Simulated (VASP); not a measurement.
# BN (F-43m) in VASP: a series of runs

BN is run at these levels: LDA; tasks: elastic constants, vibrations by perturbation theory.

Everything below comes from runs of VASP 6.6.1. Logs are shortened: lines on timing, memory, paths and dates and some standing lists are left out, and cuts for length are marked.

### 1 The cell of the first run

Symmetry: F-43m, No. 216, cubic system. The conventional cell has a = 3.566 Å, b = 3.566 Å, c = 3.566 Å, α = 90.00°, β = 90.00°, γ = 90.00°. Within 2.1 Å of B (site symmetry -43m) lie 4 N at 1.54 Å. N (site symmetry -43m) has 4 B at 1.54 Å within 2.1 Å.

### 2 Elastic constants, LDA

INCAR

```
PREC = Accurate
ENCUT = 600
EDIFF = 1E-8
ISMEAR = 0
SIGMA = 0.01
LREAL = False
LASPH = True
NELM = 100
ALGO = Normal
ISIF = 3
LWAVE = False
LCHARG = True
GGA = CA
NBANDS = 11
IBRION = 6
NFREE = 2
POTIM = 0.015
NSW = 1
```

KPOINTS

```
regular mesh
0
Gamma
  12 12 12
```

POSCAR

```
BN
1.0
    0.0000000000      1.7830345723      1.7830345723
    1.7830345723      0.0000000000      1.7830345723
    1.7830345723      1.7830345723      0.0000000000
B N
1 1
Direct
    0.0000000000      0.0000000000      0.0000000000
    0.7500000000      0.7500000000      0.7500000000
```

Potentials or basis: VASP PAW LDA potentials, release 64 (B, N).

The run is started by

```bash
$ cat potpaw_LDA.64/B/POTCAR potpaw_LDA.64/N/POTCAR > POTCAR
$ mpirun -np 1 vasp_std > vasp.out
```

OUTCAR:

```text
PREC = Accurate
   ENCUT = 600
   EDIFF = 1E-8
   ISMEAR = 0
   LREAL = False
   LASPH = True
   NELM = 100
   ISIF = 3
   GGA = CA
   IBRION = 6
   NFREE = 2
   POTIM = 0.015
   NSW = 1

 ion  position               nearest neighbor table
   1  0.000  0.000  0.000-   2 1.54   2 1.54   2 1.54   2 1.54
   2  0.750  0.750  0.750-   1 1.54   1 1.54   1 1.54   1 1.54

  LATTYP: Found a face centered cubic cell.
 ALAT       =     3.5660691446

  Lattice vectors:

 A1 = (   0.0000000000,   1.7830345723,   1.7830345723)
 A2 = (   1.7830345723,   0.0000000000,   1.7830345723)
 A3 = (   1.7830345723,   1.7830345723,   0.0000000000)

Analysis of symmetry for initial positions (statically):
=====================================================================
 Subroutine PRICEL returns:
 Original cell was already a primitive cell.

 Routine SETGRP: Setting up the symmetry group for a
 face centered cubic supercell.

 Subroutine GETGRP returns: Found 24 space group operations
 (whereof 24 operations were pure point group operations)
 out of a pool of 48 trial point group operations.

The static configuration has the point symmetry T_d .

Analysis of symmetry for dynamics (positions and initial velocities):
=====================================================================
 Subroutine PRICEL returns:
 Original cell was already a primitive cell.

 Routine SETGRP: Setting up the symmetry group for a
 face centered cubic supercell.

 Subroutine GETGRP returns: Found 24 space group operations
 (whereof 24 operations were pure point group operations)
 out of a pool of 48 trial point group operations.

The dynamic configuration has the point symmetry T_d .

 Subroutine INISYM returns: Found 24 space group operations
 (whereof 24 operations are pure point group operations),
 and found     1 'primitive' translations

----------------------------------------------------------------------------------------

[... 352 lines left out ...]
     11      36.2042      0.00000
[... 309 lines left out ...]
 k-point    24 :      -0.4167    0.1667    0.0000
  band No.  band energies     occupation
      1      -7.7704      2.00000
      2      -2.4419      2.00000
      3       3.6040      2.00000
      4       5.2430      2.00000
      5      17.2954      0.00000
      6      20.2295      0.00000
      7      20.6256      0.00000
      8      23.9176      0.00000
      9      29.2591      0.00000
     10      33.7052      0.00000
     11      35.0665      0.00000

 [... further k-points ...]
[... 5 lines left out ...]
  --------------------------------------------------------------------------------------
  -------------------------------------------------------------------------------------
  Total        0.4115453      0.4146802      0.4146802      0.0000000     -0.0531693      0.0000000
  in kB       58.1592691     58.6022904     58.6022904      0.0000000     -7.5138478      0.0000000
  external PRESSURE =      58.4546167 kB  Pullay stress =       0.0000000 kB
[... 17 lines left out ...]
  FREE ENERGIE OF THE ION-ELECTRON SYSTEM (eV)
  ---------------------------------------------------
  free  energy   TOTEN  =       -19.4101455501 eV

  energy  without entropy=      -19.4101455501  energy(sigma->0) =      -19.41014555

 INTERNAL STRAIN TENSORS FROM STRAINED CELLS
 ============================================

 INTERNAL STRAIN TENSOR FOR ION    1 for displacements in x,y,z  (eV/Angst):
          X           Y           Z          XY          YZ          ZX
  --------------------------------------------------------------------------------
  x     0.00000     0.00000    -0.00000     0.00000    -3.54688     0.00000
  y    -0.00000    -0.00000    -0.00000     0.00000    -0.00000    -3.54696
  z    -0.00000    -0.00000     0.00000    -3.54474    -0.00000     0.00000

 INTERNAL STRAIN TENSORS FROM DISPLACED ATOMS
 ============================================

 INTERNAL STRAIN TENSOR FOR ION    1 for displacements in x,y,z  (eV/Angst):
          X           Y           Z          XY          YZ          ZX
  --------------------------------------------------------------------------------
  x    -0.00000     0.00000     0.00000     0.00000    -3.55226     0.00000
  y     0.00000     0.00000     0.00000     0.00000     0.00000    -3.55226
  z     0.00000     0.00000    -0.00000    -3.55226     0.00000     0.00000

 INTERNAL STRAIN TENSOR FOR ION    2 for displacements in x,y,z  (eV/Angst):
          X           Y           Z          XY          YZ          ZX
  --------------------------------------------------------------------------------
  x     0.00000     0.00000     0.00000     0.00000     3.53982     0.00000
  y     0.00000    -0.00000     0.00000     0.00000     0.00000     3.53982
  z     0.00000     0.00000     0.00000     3.53982     0.00000     0.00000

 Eigenvectors and eigenvalues of the dynamical matrix
 ----------------------------------------------------

   1 f  =   32.568515 THz   204.634016 2PiTHz 1086.368731 cm-1   134.692496 meV
             X         Y         Z           dx          dy          dz
      0.000000  0.000000  0.000000     0.000000    0.751223    0.000000
      2.674552  2.674552  2.674552     0.000000   -0.660048    0.000000
[... 21 lines left out ...]
   6 f/i=    0.001730 THz     0.010873 2PiTHz    0.057723 cm-1     0.007157 meV
             X         Y         Z           dx          dy          dz
      0.000000  0.000000  0.000000     0.000000    0.000000   -0.660048
      2.674552  2.674552  2.674552     0.000000    0.000000   -0.751223

--------------------------------------------------------------------------------------------------------

 ELASTIC MODULI CONTR FROM IONIC RELAXATION (kBar)
 Direction    XX          YY          ZZ          XY          YZ          ZX
 --------------------------------------------------------------------------------
 XX          -0.0000     -0.0000      0.0000      0.0000     -0.0000      0.0000
 YY          -0.0000     -0.0000     -0.0000      0.0000      0.0000      0.0000
 ZZ           0.0000     -0.0000     -0.0000     -0.0000      0.0000      0.0000
 XY           0.0000      0.0000     -0.0000    -67.1178      0.0000      0.0000
 YZ          -0.0000      0.0000      0.0000      0.0000    -67.1178      0.0000
 ZX           0.0000      0.0000      0.0000      0.0000      0.0000    -67.1178
 --------------------------------------------------------------------------------

 TOTAL ELASTIC MODULI (kBar)
 Direction    XX          YY          ZZ          XY          YZ          ZX
 --------------------------------------------------------------------------------
 XX        8420.0247   2038.7911   2038.7911      0.0000     -0.0000     -0.0000
 YY        2038.7911   8420.0247   2038.7911      0.0000      0.0000      0.0000
 ZZ        2038.7911   2038.7911   8420.0247     -0.0000      0.0000      0.0000
 XY           0.0000      0.0000     -0.0000   4900.5754      0.0000      0.0000
 YZ          -0.0000      0.0000      0.0000      0.0000   4900.5754      0.0000
 ZX          -0.0000      0.0000      0.0000      0.0000      0.0000   4900.5754
 --------------------------------------------------------------------------------
```

Run time: 2.4 min. Hardware: 1 thread of Intel Xeon 6975P-C (Granite Rapids), shared host; peak memory 0.23 GiB.

What came out:

| Quantity | Value |
| --- | --- |
| Elastic constants C11, C12, C44 | 848, 210, 490 GPa |
| Voigt bulk modulus | 422 GPa |
| Highest phonon frequency at Γ, LO-TO splitting left out | 1086 cm⁻¹ |

Phonon frequencies in cm⁻¹ (negative: imaginary):
```
              q point           frequencies
(0.000, 0.000, 0.000)  0 0 0 1086 1086 1086
```

Elastic tensor in Voigt notation (GPa, in the Cartesian axes of the cell as first typed):
```
848 210 210   0   0   0
210 848 210   0   0   0
210 210 848   0   0   0
  0   0   0 490   0   0
  0   0   0   0 490   0
  0   0   0   0   0 490
```

Clamped-ion elastic tensor (GPa):
```
848 210 210   0   0   0
210 848 210   0   0   0
210 210 848   0   0   0
  0   0   0 497   0   0
  0   0   0   0 497   0
  0   0   0   0   0 497
```

Note on the elastic constants: the cell is under a pressure of 5.8 GPa, the mean of the first three numbers on OUTCAR's first "in kB" line. That line isn't among those quoted here. With IBRION = 6, VASP's tables follow a convention in which the nine constants of the upper-left block (C11, C12, …, C33) lack the cell's pressure, while stability, moduli and sound speeds follow from the slopes of stress against strain, which include it. So 5.8 GPa was added to those nine, and the others, such as C44, are unchanged. That makes C11 848 GPa in place of 842, and the Voigt bulk modulus 422 GPa in place of 417. The table in the OUTCAR excerpt is as VASP printed it.

Caveat: the cell is under stress, which shifts elastic constants.

### 3 Vibrations by perturbation theory, LDA

This run uses another cell than the first one, of 5.27 Å³/atom, 0.930 times its volume.

INCAR

```
SYSTEM = BN
PREC = Accurate
ENCUT = 520
EDIFF = 1E-8
ISMEAR = 0
SIGMA = 0.01
LREAL = .False.
LASPH = .True.
NELM = 80
ALGO = Normal
ISIF = 2
LWAVE = .False.
LCHARG = .True.
GGA = CA
IBRION = 8
NSW = 1
LEPSILON = .True.
```

KPOINTS

```
Automatic mesh
0
Gamma
  12 12 12
  0 0 0
```

POSCAR

```
BN
1.0
    0.0000000000      1.7401318096      1.7401318096
    1.7401318096      0.0000000000      1.7401318096
    1.7401318096      1.7401318096      0.0000000000
B N
1 1
Direct
    0.0000000000      0.0000000000      0.0000000000
    0.7500000000      0.7500000000      0.7500000000
```

Potentials or basis: VASP PAW LDA potentials, release 64 (B, N).

The run is started by

```bash
$ cat potpaw_LDA.64/B/POTCAR potpaw_LDA.64/N/POTCAR > POTCAR
$ mpirun -np 1 vasp_std > vasp.out
```

OUTCAR:

```text
SYSTEM = BN
   PREC = Accurate
   ENCUT = 520
   EDIFF = 1E-8
   ISMEAR = 0
   LREAL = .False.
   LASPH = .True.
   NELM = 80
   ISIF = 2
   GGA = CA
   IBRION = 8
   NSW = 1
   LEPSILON = .True.

 ion  position               nearest neighbor table
   1  0.000  0.000  0.000-   2 1.51   2 1.51   2 1.51   2 1.51
   2  0.750  0.750  0.750-   1 1.51   1 1.51   1 1.51   1 1.51

  LATTYP: Found a face centered cubic cell.
 ALAT       =     3.4802636192

  Lattice vectors:

 A1 = (   0.0000000000,   1.7401318096,   1.7401318096)
 A2 = (   1.7401318096,   0.0000000000,   1.7401318096)
 A3 = (   1.7401318096,   1.7401318096,   0.0000000000)

Analysis of symmetry for initial positions (statically):
=====================================================================
 Subroutine PRICEL returns:
 Original cell was already a primitive cell.

 Routine SETGRP: Setting up the symmetry group for a
 face centered cubic supercell.

 Subroutine GETGRP returns: Found 24 space group operations
 (whereof 24 operations were pure point group operations)
 out of a pool of 48 trial point group operations.

The static configuration has the point symmetry T_d .

Analysis of symmetry for dynamics (positions and initial velocities):
=====================================================================
 Subroutine PRICEL returns:
 Original cell was already a primitive cell.

 Routine SETGRP: Setting up the symmetry group for a
 face centered cubic supercell.

 Subroutine GETGRP returns: Found 24 space group operations
 (whereof 24 operations were pure point group operations)
 out of a pool of 48 trial point group operations.

The dynamic configuration has the point symmetry T_d .

 Subroutine INISYM returns: Found 24 space group operations
 (whereof 24 operations are pure point group operations),
 and found     1 'primitive' translations

----------------------------------------------------------------------------------------

                                     Primitive cell

  volume of cell :      10.5384

  direct lattice vectors                    reciprocal lattice vectors
     0.000000000  1.740131810  1.740131810    -0.287334555  0.287334555  0.287334555
     1.740131810  0.000000000  1.740131810     0.287334555 -0.287334555  0.287334555
     1.740131810  1.740131810  0.000000000     0.287334555  0.287334555 -0.287334555

  length of vectors
     2.460918005  2.460918005  2.460918005     0.497678049  0.497678049  0.497678049

  position of ions in fractional coordinates (direct lattice)
     0.000000000  0.000000000  0.000000000
     0.750000000  0.750000000  0.750000000

[... 452 lines left out ...]
 -----------------------------------------------------------------------------
    -0.00052  1.02964  0.00000
     1.02964 -0.00052  0.00000
     0.00000  0.00000  0.00042

--------------------------------------- Ionic step        4  -------------------------------------------

------------------------ aborting loop because EDIFF is reached ----------------------------------------

[... ionic steps 5 to 6 ...]

--------------------------------------- Ionic step        7  -------------------------------------------

 Free energy of the ion-electron system (eV)
  ---------------------------------------------------
  ---------------------------------------------------
  free energy    TOTEN  =        -0.22889832 eV

  energy without entropy =       -0.22889832

------------------------ aborting loop because EDIFF is reached ----------------------------------------

 INTERNAL STRAIN TENSOR  FOR ION    2  DIRECTION 1   (eV/Angst):
 -----------------------------------------------------------------------------
     0.01293  0.00000  0.00000
     0.00000 -0.00514  7.62308
     0.00000  7.62308 -0.00514

 MACROSCOPIC STATIC DIELECTRIC TENSOR (including local field effects in DFT)
 ------------------------------------------------------
           4.497865     0.000000    -0.000000
          -0.000000     4.497865     0.000000
           0.000000    -0.000000     4.497865
 ------------------------------------------------------

 PIEZOELECTRIC TENSOR (including local field effects)  for field in x, y, z        (e  Angst)
          XX          YY          ZZ          XY          YZ          ZX
  --------------------------------------------------------------------------------
  x    -0.00000    -0.00000     0.00000     0.00000     0.67801     0.00000
  y     0.00000    -0.00000     0.00000     0.00000     0.00000     0.67801
  z     0.00000     0.00000     0.00000     0.67801     0.00000     0.00000

 PIEZOELECTRIC TENSOR (including local field effects)  for field in x, y, z        (C/m^2)
          XX          YY          ZZ          XY          YZ          ZX
  --------------------------------------------------------------------------------
  x    -0.00000    -0.00000     0.00000     0.00000     1.03079     0.00000
  y     0.00000    -0.00000     0.00000     0.00000     0.00000     1.03079
  z     0.00000     0.00000     0.00000     1.03079     0.00000     0.00000

 BORN EFFECTIVE CHARGES (including local field effects) (in |e|, cummulative output)
 ---------------------------------------------------------------------------------
 ion    1
    1     1.83186     0.00000     0.00000
    2     0.00000     1.83186     0.00000
    3     0.00000    -0.00000     1.83186
 ion    2
    1    -1.83186    -0.00000    -0.00000
    2    -0.00000    -1.83186    -0.00000
    3    -0.00000     0.00000    -1.83186

 INTERNAL STRAIN TENSOR FOR ION    2 for displacements in x,y,z  (eV/Angst):
          X           Y           Z          XY          YZ          ZX
  --------------------------------------------------------------------------------
  x     0.00000    -0.00000    -0.00000     0.00000     7.62308     0.00000
  y     0.00000     0.00000     0.00000     0.00000     0.00000     7.62308
  z    -0.00000    -0.00000     0.00000     7.62308     0.00000     0.00000

 SECOND DERIVATIVES (NOT SYMMETRIZED)
 ------------------------------------
               1X          1Y          1Z          2X          2Y          2Z
  1X   -31.532960    0.000000    0.000000   31.532960    0.000000    0.000000
  1Y     0.000000  -31.532960    0.000000    0.000000   31.532960    0.000000
  1Z     0.000000    0.000000  -31.532960    0.000000    0.000000   31.532960
  2X    31.528933    0.000000    0.000000  -31.528933    0.000000    0.000000
  2Y     0.000000   31.528933    0.000000    0.000000  -31.528933    0.000000
  2Z     0.000000    0.000000   31.528933    0.000000    0.000000  -31.528933

 Eigenvectors and eigenvalues of the dynamical matrix
 ----------------------------------------------------

   1 f  =   35.541802 THz   223.315725 2PiTHz 1185.546887 cm-1   146.989014 meV
             X         Y         Z           dx          dy          dz
      0.000000  0.000000  0.000000     0.751209    0.000000    0.000000
      2.610198  2.610198  2.610198    -0.660065    0.000000    0.000000
[... 21 lines left out ...]
   6 f/i=    0.001125 THz     0.007071 2PiTHz    0.037541 cm-1     0.004654 meV
             X         Y         Z           dx          dy          dz
      0.000000  0.000000  0.000000     0.153962   -0.400028    0.501955
      2.610198  2.610198  2.610198     0.175222   -0.455266    0.571267

--------------------------------------------------------------------------------------------------------

 MACROSCOPIC STATIC DIELECTRIC TENSOR IONIC CONTRIBUTION
 ------------------------------------------------------
           1.827422    -0.000000    -0.000000
          -0.000000     1.827422    -0.000000
          -0.000000    -0.000000     1.827422
 ------------------------------------------------------

 ELASTIC MODULI CONTR FROM IONIC RELAXATION (kBar)
 Direction    XX          YY          ZZ          XY          YZ          ZX
 --------------------------------------------------------------------------------
 XX          -0.0000      0.0000      0.0000      0.0000     -0.0000      0.0000
 YY           0.0000     -0.0000      0.0000      0.0000      0.0000     -0.0000
 ZZ           0.0000      0.0000     -0.0000     -0.0000      0.0000      0.0000
 XY           0.0000      0.0000     -0.0000   -273.6020      0.0000      0.0000
 YZ          -0.0000      0.0000      0.0000      0.0000   -273.6020      0.0000
 ZX           0.0000     -0.0000      0.0000      0.0000      0.0000   -273.6020
 --------------------------------------------------------------------------------

 PIEZOELECTRIC TENSOR IONIC CONTR  for field in x, y, z        (C/m^2)
          XX          YY          ZZ          XY          YZ          ZX
  --------------------------------------------------------------------------------
  x    -0.00000     0.00000     0.00000     0.00000    -0.66535     0.00000
  y     0.00000    -0.00000     0.00000     0.00000     0.00000    -0.66535
  z     0.00000     0.00000    -0.00000    -0.66535     0.00000     0.00000
```

It took 1.7 min on 1 thread of AMD EPYC 9R45 (Zen 5), shared host; peak memory 0.13 GiB.

What came out:

```yaml
Electronic_dielectric_tensor_diagonal: 4.50
Born_charges_mean_of_the_diagonal: B +1.83; N -1.83 e
Highest_phonon_frequency_at_Γ_LO-TO_splitting_left_out: 1186 cm⁻¹
```

Phonon frequencies in cm⁻¹ (negative: imaginary):
| q point | frequencies |
| --- | --- |
| (0.000, 0.000, 0.000) | 0 0 0 1186 1186 1186 |

Electronic dielectric tensor:
```
4.50 0.00 0.00
0.00 4.50 0.00
0.00 0.00 4.50
```

Born effective charge tensors (e):
atom 1, B
```
1.83 0.00 0.00
0.00 1.83 0.00
0.00 0.00 1.83
```
atom 2, N
```
-1.83  0.00  0.00
 0.00 -1.83  0.00
 0.00  0.00 -1.83
```

Caveat: the cell wasn't relaxed at this level first, which shifts response properties.

(Part 1 of 3 ends here.)
